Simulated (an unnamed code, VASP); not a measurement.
## Two plane-wave programs on Sn3GeSe

Contents of INCAR:

```
ALGO = Normal ; EDIFF = 1E-7
EDIFFG = -0.04 ; ENCUT = 600
GGA = PE ; IBRION = 2
ISIF = 3 ; ISMEAR = 0
LASPH = T ; LCHARG = F
LREAL = F ; LWAVE = F
NELM = 100 ; NSW = 90
PREC = Accurate ; SIGMA = 0.1
```

File KPOINTS:

```
k-points
0
Gamma
  4 4 4
```

The input POSCAR:

```
Sn3GeSe
1.0
    5.0962299100      0.0000000000      0.0000000000
    0.0000000000      5.0962299100      0.0000000000
    0.0000000000      0.0000000000      5.0962299100
Sn Ge Se
3 1 1
Direct
    0.5000000000      0.5000000000      0.0000000000
    0.0000000000      0.5000000000      0.5000000000
    0.5000000000      0.0000000000      0.5000000000
    0.0000000000      0.0000000000      0.0000000000
    0.5000000000      0.5000000000      0.5000000000
```

Input for the unnamed code:

```yaml
crystal:
  lattice:
    - [5.09622991, 0.0, 0.0]
    - [0.0, 5.09622991, 0.0]
    - [0.0, 0.0, 5.09622991]
  atoms:
    - { symbol: Sn, position: [0.5, 0.5, 0.0] }
    - { symbol: Sn, position: [0.0, 0.5, 0.5] }
    - { symbol: Sn, position: [0.5, 0.0, 0.5] }
    - { symbol: Ge, position: [0.0, 0.0, 0.0] }
    - { symbol: Se, position: [0.5, 0.5, 0.5] }
basis:
  ecutwfc: 420
kpoints:
  mp_grid: { grid: [4, 4, 4] }
hamiltonian:
  xc: pbe
scf:
  occupations: { method: gaussian, width: 0.1 }
  lower_state_search: "off"
output:
  forces: true
  stress: true
  eigenvalues: true
relax:
  adjacent_minimum: "off"
  f_tol: 0.04
  max_steps: 70
  cell: { stress_tol: 0.4 }
```

Change from the starting cell: species swapped into the Pr3InN type (Pm-3m, No. 221).

Alike in both runs: task relaxation of cell and atoms; functional PBE; k mesh 4 × 4 × 4; occupations gaussian, width 0.1 eV; no spin polarisation.

|  | VASP | unnamed code |
| --- | --- | --- |
| version | VASP 6.6.1 | unnamed code |
| potentials or method | VASP PAW PBE potentials, release 64 (Sn_d, Ge_d, Se), cutoff 600 eV | scalar-relativistic, plane waves, PAW |
| valence electrons in the cell | 62 | 72 |

The unnamed code gave:

| Item | Value |
| --- | --- |
| gap on the k mesh at the Fermi level, each at its own relaxed structure (eV) | none |
| relaxed volume (Å³/atom) | 33.98 |
| relaxed cell length with the largest relative difference (Å) | 5.539 |

Question: Estimate VASP's values.

Answer: gap on the k mesh at the Fermi level, each at its own relaxed structure (eV): none; relaxed volume (Å³/atom): 33.91; relaxed cell length with the largest relative difference (Å): 5.535.

A gap of «none» marks a metal or a gap that the smearing closes. VASP's potentials hold 62 valence electrons a cell and the unnamed code's 72, so a difference there can come from the potentials and not from the codes.

Noted on VASP's run: the volume moved by over 15 %.

Time and hardware:

|  | unnamed code | VASP |
| --- | --- | --- |
| wall time | 13 s | not given |
| run on | 1 thread | 1 core |
| processor | Intel Xeon 6975P-C (Granite Rapids) | virtual AMD Turin |
| launch command | `dft run input.yaml --threads 1 --pin off --max-ram 2560MiB --backend cpu --events-out ev --progress --plain --runs-dir out` | `mpirun -np 1 vasp_std > vasp.out` |

Each run was timed once on a host shared with other jobs, which can slow it. The unnamed code's time covers its whole relaxation, of 5 steps. The unnamed code was a development build.
